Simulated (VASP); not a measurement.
# Br (Immm) in VASP: single point with r2SCAN

Aim: the single point of Br with r2SCAN.

All numbers are computed with VASP 6.6.1; they aren't measurements. Logs are shortened: lines on timing, memory, paths and dates and some standing lists are left out, and cuts for length are marked.

**1. The cell of the first run**

Symmetry: Immm, No. 71, orthorhombic system. Conventional cell: a = 2.590 Å, b = 3.399 Å, c = 7.173 Å, α = 90.00°, β = 90.00°, γ = 90.00°. Br (site symmetry mmm) has 4 Br at 2.59 to 3.40 Å within 3.4 Å.

**2. Single point, r2SCAN**

The input, POSCAR:

```
Br
1.0
   -1.2950246660      1.6997133842      3.5867489018
    1.2950246660     -1.6997133842      3.5867489018
    1.2950246660      1.6997133842     -3.5867489018
Br
1
Direct
    0.0000000000      0.0000000000      0.0000000000
```

The input, INCAR.step1:

```
PREC = Accurate
ENCUT = 520
ISMEAR = 0
SIGMA = 0.1
LREAL = F
LASPH = T
NELM = 60
NBANDS = 10
GGA = PE
ALGO = Normal
EDIFF = 1E-4
LWAVE = T
LCHARG = F
```

The input, INCAR.step2:

```
PREC = Accurate
ENCUT = 520
EDIFF = 1E-6
ISMEAR = 0
SIGMA = 0.1
LREAL = F
LASPH = T
NELM = 60
ALGO = Normal
ISIF = 2
LWAVE = F
LCHARG = F
METAGGA = R2SCAN
LMIXTAU = T
NBANDS = 10
ISTART = 1
```

The input, KPOINTS:

```
Automatic mesh
0
Gamma
  20 20 20
```

Potentials or basis: VASP PAW PBE potentials, release 64 (Br).

Run with:

```
$ cat potpaw_PBE.64/Br/POTCAR > POTCAR
$ cp INCAR.step1 INCAR
$ mpirun -np 1 vasp_std > vasp.out
$ cp INCAR.step2 INCAR
$ mpirun -np 1 vasp_std > vasp.out
```

OUTCAR:

```text
PREC = Accurate
   ENCUT = 520
   EDIFF = 1E-6
   ISMEAR = 0
   LREAL = F
   LASPH = T
   NELM = 60
   ISIF = 2
   METAGGA = R2SCAN
   ISTART = 1

 ion  position               nearest neighbor table
   1  0.000  0.000  0.000-

  LATTYP: Found a body centered orthorhombic cell.
 ALAT       =     2.5900493320
 B/A-ratio  =     1.3124949886
 C/A-ratio  =     2.7696375181

  Lattice vectors:

 A1 = (  -1.2950246660,   1.6997133842,   3.5867489018)
 A2 = (   1.2950246660,  -1.6997133842,   3.5867489018)
 A3 = (   1.2950246660,   1.6997133842,  -3.5867489018)

Analysis of symmetry for initial positions (statically):
=====================================================================
 Subroutine PRICEL returns:
 Original cell was already a primitive cell.

 Routine SETGRP: Setting up the symmetry group for a
 body centered orthorhombic supercell.

 Subroutine GETGRP returns: Found  8 space group operations
 (whereof  8 operations were pure point group operations)
 out of a pool of  8 trial point group operations.

The static configuration has the point symmetry D_2h.

Analysis of symmetry for dynamics (positions and initial velocities):
=====================================================================
 Subroutine PRICEL returns:
 Original cell was already a primitive cell.

 Routine SETGRP: Setting up the symmetry group for a
 body centered orthorhombic supercell.

 Subroutine GETGRP returns: Found  8 space group operations
 (whereof  8 operations were pure point group operations)
 out of a pool of  8 trial point group operations.

The dynamic configuration has the point symmetry D_2h.

 Subroutine INISYM returns: Found  8 space group operations
 (whereof  8 operations are pure point group operations),
 and found     1 'primitive' translations

----------------------------------------------------------------------------------------

                                     Primitive cell

  volume of cell :      31.5802

  direct lattice vectors                    reciprocal lattice vectors
    -1.295024666  1.699713384  3.586748902     0.000000000  0.294167243  0.139402008
     1.295024666 -1.699713384  3.586748902     0.386093032  0.000000000  0.139402008
     1.295024666  1.699713384 -3.586748902     0.386093032  0.294167243  0.000000000

  length of vectors
     4.175030797  4.175030797  4.175030797     0.325526169  0.410488428  0.485388706

  position of ions in fractional coordinates (direct lattice)
     0.000000000  0.000000000  0.000000000

  ion indices of the primitive-cell ions
   primitive index   ion index
                 1           1

----------------------------------------------------------------------------------------

 KPOINTS: Automatic mesh

Automatic generation of k-mesh.
 Grid dimensions read from file:
 generate k-points for:   20   20   20

 Generating k-lattice:

  Cartesian coordinates                     Fractional coordinates (reciprocal lattice)
     0.000000000  0.014708362  0.006970100     0.050000000 -0.000000000  0.000000000
     0.019304652  0.000000000  0.006970100    -0.000000000  0.050000000  0.000000000
     0.019304652  0.014708362  0.000000000    -0.000000000  0.000000000  0.050000000

  Length of vectors
     0.016276308  0.020524421  0.024269435

  Shift w.r.t. Gamma in fractional coordinates (k-lattice)
     0.000000000  0.000000000  0.000000000

 Subroutine IBZKPT returns following result:
 ===========================================

 Found   1166 irreducible k-points:

 Following reciprocal coordinates:
            Coordinates               Weight
  0.000000  0.000000  0.000000      1.000000
  0.050000  0.000000 -0.000000      4.000000
  0.100000  0.000000 -0.000000      4.000000
  0.150000  0.000000 -0.000000      4.000000
  0.200000  0.000000 -0.000000      4.000000
  0.250000  0.000000 -0.000000      4.000000
[... 16 lines left out ...]
 -0.450000  0.050000  0.000000      8.000000
 -0.400000  0.050000  0.000000      8.000000
 [... further k-points ...]
   k-points           NKPTS =   1166   k-points in BZ     NKDIM =   1166   number of bands    NBANDS=     10
   number of dos      NEDOS =    301   number of ions     NIONS =      1
   total plane-waves  NPLWV =  32768
   dimension x,y,z NGX =    32 NGY =   32 NGZ =   32
   dimension x,y,z NGXF=    64 NGYF=   64 NGZF=   64
   ions per type =               1
   NGX,Y,Z   is equivalent  to a cutoff of  12.74, 12.74, 12.74 a.u.
   NGXF,Y,Z  is equivalent  to a cutoff of  25.48, 25.48, 25.48 a.u.
 SYSTEM =  unknown system
   PREC   = accura    normal or accurate (medium, high low for compatibility)
   ISTART =      1    job   : 0-new  1-cont  2-samecut
   ICHARG =      0    charge: 1-file 2-atom 10-const
   ISPIN  =      1    spin polarized calculation?
   LNONCOLLINEAR =      F non collinear calculations
   LSORBIT =      F    spin-orbit coupling
   LASPH  =      T    aspherical Exc in radial PAW
   ENCUT  =  520.0 eV  38.22 Ry    6.18 a.u.   7.76  7.76  7.76*2*pi/ulx,y,z
   NELM   =     60;   NELMIN=  2; NELMDL=  0     # of ELM steps
   EDIFF  = 0.1E-05   stopping-criterion for ELM
   LREAL  =      F    real-space projection
   EDIFFG = 0.1E-04   stopping-criterion for IOM
   NSW    =      0    number of steps for IOM
   IBRION =     -1    ionic relax: 0-MD 1-quasi-New 2-CG
   NFREE  =      0    steps in history (QN), initial steepest desc. (CG)
   ISIF   =      2    stress and relaxation
   ISYM   =      2    0-nonsym 1-usesym 2-fastsym
   POTIM  = 0.5000    time-step for ionic-motion
   TEBEG  =    0.0;   TEEND  =   0.0 temperature during run
   PSTRESS=    0.0 pullay stress
   NELECT =       7.0000    total number of electrons
   NUPDOWN=      -1.0000    fix difference up-down
   EMIN   =  10.00;   EMAX   =-10.00  energy-range for DOS
   EFERMI =   0.00;   METHOD = LEGACY
   ISMEAR =     0;   SIGMA  =   0.10  broadening in eV -4-tet -1-fermi 0-gaus
   EFERMI_NEDOS =   21; number of points for ismear=-14 and -15
   IALGO  =     38    algorithm
   IMIX   =      4    mixing-type and parameters
     AMIX     =   0.40;   BMIX     =  1.00
     AMIX_MAG =   1.60;   BMIX_MAG =  1.00
  volume/ion in A,a.u.               =      31.58       213.11
  Fermi-wavevector in a.u.,A,eV,Ry     =   0.990762  1.872268 13.355602  0.981609
  Thomas-Fermi vector in A             =   2.122455
   LORBIT       =      0    0 simple, 1 ext, 2 COOP (PROOUT), +10 PAW based schemes
   METAGGA = R2SCAN    functional components
   LHFCALC =     F    Hartree Fock is set to
   AEXX    =    0.0000 exact exchange contribution
   IVDW    =     0    specifies the selected vdW correction
   LEPSILON=     F    determine dielectric tensor
   LRPA    =     F    only Hartree local field effects (RPA)
 non-spin polarized calculation
 Gauss-broadening in eV      SIGMA  =   0.10
  energy-cutoff  :      520.00
  volume of cell :       31.58
 maximum number of plane-waves:       873
   NGX = 15   NGY = 15   NGZ = 15

 number of electron       6.9999999 magnetization

 Free energy of the ion-electron system (eV)
  ---------------------------------------------------
  ext. energy  EPLUGINS =         0.00000000
  ---------------------------------------------------
  free energy    TOTEN  =       -13.11182118 eV

  energy without entropy =      -13.10675171  energy(sigma->0) =      -13.10928644

 E-fermi :  -0.2229     XC(G=0):  -8.6576

 val. band max:       -0.2266841078   @ k =  -0.3500   0.3500   0.3500
 cond. band min:      -0.2224928696   @ k =  -0.3000   0.4000   0.3000
 fundamental gap:      0.0041912382
 Fermi energy:        -0.2228706413

 k-point     1 :       0.0000    0.0000    0.0000
  band No.  band energies     occupation
      1     -16.4945      2.00000
      2      -2.1017      2.00000
      3      -1.2302      2.00000
      4       3.9262      0.00000
      5       5.9204      0.00000
      6       9.8598      0.00000
      7      12.8847      0.00000
      8      13.5414      0.00000
      9      15.3646      0.00000
     10      20.6915      0.00000

 k-point     2 :       0.0500    0.0000   -0.0000
  band No.  band energies     occupation
      1     -16.4826      2.00000
      2      -2.1157      2.00000
      3      -1.3380      2.00000
      4       3.9305      0.00000
      5       6.0384      0.00000
      6       9.9685      0.00000
      7      12.4996      0.00000
      8      13.5515      0.00000
      9      15.8850      0.00000
     10      20.7234      0.00000

 k-point     3 :       0.1000    0.0000   -0.0000
  band No.  band energies     occupation
      1     -16.4477      2.00000
      2      -2.1618      2.00000
      3      -1.6262      2.00000
      4       3.9431      0.00000
      5       6.3575      0.00000
      6      10.2648      0.00000
      7      11.8267      0.00000
      8      13.5814      0.00000
      9      16.9938      0.00000
     10      20.8168      0.00000

 k-point     4 :       0.1500    0.0000   -0.0000
  band No.  band energies     occupation
      1     -16.3925      2.00000
      2      -2.2865      2.00000
      3      -1.9775      2.00000
      4       3.9628      0.00000
      5       6.7907      0.00000
      6      10.5102      0.00000
      7      11.4713      0.00000
      8      13.6298      0.00000
      9      18.3310      0.00000
     10      20.9632      0.00000
[... 222 lines left out ...]
 k-point    22 :       0.5000    0.0500   -0.0000
  band No.  band energies     occupation
      1     -15.9118      2.00000
      2      -4.4043      2.00000
      3      -2.3862      2.00000
      4       3.6938      0.00000
      5       7.0000      0.00000
      6      13.0761      0.00000
      7      14.2117      0.00000
      8      15.8498      0.00000
      9      18.2206      0.00000
     10      20.6653      0.00000

 k-point    23 :      -0.4500    0.0500    0.0000
  band No.  band energies     occupation
      1     -15.9291      2.00000
      2      -4.3361      2.00000
      3      -2.3602      2.00000
      4       3.6903      0.00000
      5       7.0562      0.00000
      6      12.3857      0.00000
      7      14.3606      0.00000
      8      16.0714      0.00000
      9      18.3807      0.00000
     10      20.2439      0.00000

 k-point    24 :      -0.4000    0.0500    0.0000
  band No.  band energies     occupation
      1     -15.9730      2.00000
      2      -4.1509      2.00000
      3      -2.3211      2.00000
      4       3.6771      0.00000
      5       7.1954      0.00000
      6      11.5621      0.00000
      7      14.3968      0.00000
      8      15.8201      0.00000
      9      18.8455      0.00000
     10      19.9427      0.00000

 [... further k-points ...]

------------------------ aborting loop because EDIFF is reached ----------------------------------------

  FORCE on cell =-STRESS in cart. coord.  units (eV):
  Direction    XX          YY          ZZ          XY          YZ          ZX
  --------------------------------------------------------------------------------------
  -------------------------------------------------------------------------------------
  Total        0.0031864     -0.0109519      0.0016258      0.0000000      0.0000000      0.0000000
  in kB        0.1616586     -0.5556287      0.0824811      0.0000000      0.0000000      0.0000000
  external PRESSURE =      -0.1038297 kB  Pullay stress =       0.0000000 kB

 VOLUME and BASIS-vectors are now :
 -----------------------------------------------------------------------------
  energy-cutoff  :      520.00
  volume of cell :       31.58
      direct lattice vectors                 reciprocal lattice vectors
    -1.295024666  1.699713384  3.586748902     0.000000000  0.294167243  0.139402008
     1.295024666 -1.699713384  3.586748902     0.386093032  0.000000000  0.139402008
     1.295024666  1.699713384 -3.586748902     0.386093032  0.294167243  0.000000000

 POSITION                                       TOTAL-FORCE (eV/Angst)
 -----------------------------------------------------------------------------------
      0.00000      0.00000      0.00000         0.000000      0.000000     -0.000000
 -----------------------------------------------------------------------------------
    total drift:                                0.000000      0.000000      0.000000

  FREE ENERGIE OF THE ION-ELECTRON SYSTEM (eV)
  ---------------------------------------------------
  free  energy   TOTEN  =       -13.1118211751 eV

  energy  without entropy=      -13.1067517122  energy(sigma->0) =      -13.10928644
```

Run time: 31 min. Hardware: 1 thread of Intel Xeon 8259CL, shared host; peak memory 0.46 GiB.

Results:

| Quantity | Value |
| --- | --- |
| Free energy | -13.1118 eV |
| Pressure | 0.0 GPa |
| Band gap on the k mesh | zero (an odd number of electrons rules out a gap without spin polarisation) |

Caveat: the PAW data sets were made with another functional, which shifts forces and pressure a little; an odd number of electrons without spin polarisation forces a metal; a magnetic or distorted state may lie lower.
